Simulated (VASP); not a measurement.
Si3IrRu, 5 atoms in the cell. The structure is tetragonal, space group P4/mmm (No. 123). Conventional cell: a = 3.258 Å, b = 3.258 Å, c = 7.389 Å, α = 90.00°, β = 90.00°, γ = 90.00°. Si (site symmetry 4mm) has 6 Si at 2.40 to 3.26 Å and 4 Ru at 2.64 Å and 4 Ir at 3.33 Å within 3.4 Å. Within 3.0 Å of Si (site symmetry 4/mmm) lie 4 Ir at 2.30 Å and 2 Si at 2.40 Å. Ru (site symmetry 4/mmm) has 8 Si at 2.64 Å and 4 Ru at 3.26 Å within 3.5 Å. Within 3.0 Å of Ir (site symmetry 4/mmm) lie 4 Si at 2.30 Å. The cell was generated, and may not be a known phase.

| Item | Value |
| --- | --- |
| Program | VASP 6.6.1 |
| Task | single point |
| Functional | PBE |
| Potentials or basis | VASP PAW PBE potentials, release 64 (Si, Ru_pv, Ir) |
| Cutoff | 500 eV |
| k mesh | 5 × 5 × 3 |
| Occupations | gaussian, width 0.2 eV |
| Spin | no spin polarisation |
| Dipole correction | no |
| Further INCAR settings | ALGO = Normal; EDIFF = 1e-06; NBANDS = 26 |

Potentials or basis: VASP PAW PBE potentials, release 64 (Si, Ru_pv, Ir).

Command:

```sh
$ cat potpaw_PBE.64/Si/POTCAR potpaw_PBE.64/Ru_pv/POTCAR potpaw_PBE.64/Ir/POTCAR > POTCAR
$ mpirun -np 1 vasp_std > vasp.out
```

Hardware: 1 thread of Intel Xeon 8481C, on a shared host.

Estimate the wall time of this run.

Run time: 30 s on 1 thread of Intel Xeon 8481C, on a shared host, peak memory 0.19 GiB. Counts: scf iterations 16, k points 12.
